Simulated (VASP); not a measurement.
A run of VASP 6.6.1:

Contents of INCAR:

```
ALGO     = Normal         # electronic algorithm
EDIFF    = 1E-6           # SCF threshold, eV
ENCUT    = 520            # plane-wave cutoff, eV
GGA      = PE             # functional
ISIF     = 2              # what is computed and relaxed
ISMEAR   = 0              # smearing method
KPAR     = 2            
LASPH    = T              # aspherical terms in the spheres
LCHARG   = F              # write CHGCAR
LREAL    = Auto         
LWAVE    = F              # write WAVECAR
NBANDS   = 174            # bands
NCORE    = 2            
NELM     = 60             # most SCF steps
PREC     = Accurate       # precision mode
SIGMA    = 0.1            # smearing width, eV
```

The input KPOINTS:

```
k-points
0
Gamma
  3 3 1
```

POSCAR

```
Cu
1.0
    7.7003928471      0.0000000000      0.0000000000
    0.0000000000      7.7003928471      0.0000000000
    0.0000000000      0.0000000000     15.6300000000
Cu
28
Direct
    0.0000000000      0.0000000000      0.3838771593
    0.3333333832      0.0000000000      0.3838771593
    0.6666666366      0.0000000000      0.3838771593
    0.0000000000      0.3333333832      0.3838771593
    0.3333333832      0.3333333832      0.3838771593
    0.6666666366      0.3333333832      0.3838771593
    0.0000000000      0.6666666366      0.3838771593
    0.3333333832      0.6666666366      0.3838771593
    0.6666666366      0.6666666366      0.3838771593
    0.1750857426      0.1750862621      0.5011755598
    0.5027870755      0.1638789118      0.4963390915
    0.8395306744      0.1640570845      0.4943781190
    0.1638795611      0.5027877248      0.4963390915
    0.4915808940      0.4915805044      0.5011755598
    0.8271359821      0.5026096820      0.4943781190
    0.1640579935      0.8395305445      0.4943791427
    0.5026086431      0.8271361119      0.4943791427
    0.8333333282      0.8333333282      0.4959364044
    0.0105446568      0.0105449166      0.6117591171
    0.3539333712     -0.0128950564      0.6079097889
    0.6776624393     -0.0109961922      0.6084865643
   -0.0128964849      0.3539351893      0.6079084453
    0.4393666748      0.4393626490      0.6703600128
    0.6795631215      0.3127314473      0.6079084453
   -0.0109958026      0.6776628288      0.6084865643
    0.3127332654      0.6795616930      0.6079097889
    0.6561221097      0.6561218499      0.6117590531
    0.2272999618      0.2273039876      0.6703600768
```

Potentials or basis: VASP PAW PBE potentials, release 64 (Cu).

Run with:

```bash
$ cat potpaw_PBE.64/Cu/POTCAR > POTCAR
$ mpirun -np 4 vasp_std > vasp.out
```

Hardware: 4 MPI ranks on Oxide Virtual Turin-like Processor (shared host).

Task: How long does it take, and how much memory?

Result: It took 12 min on 4 MPI ranks on Oxide Virtual Turin-like Processor, with other jobs on the host, peak memory 0.58 GiB a rank. Counts: scf iterations 27, k points 4.
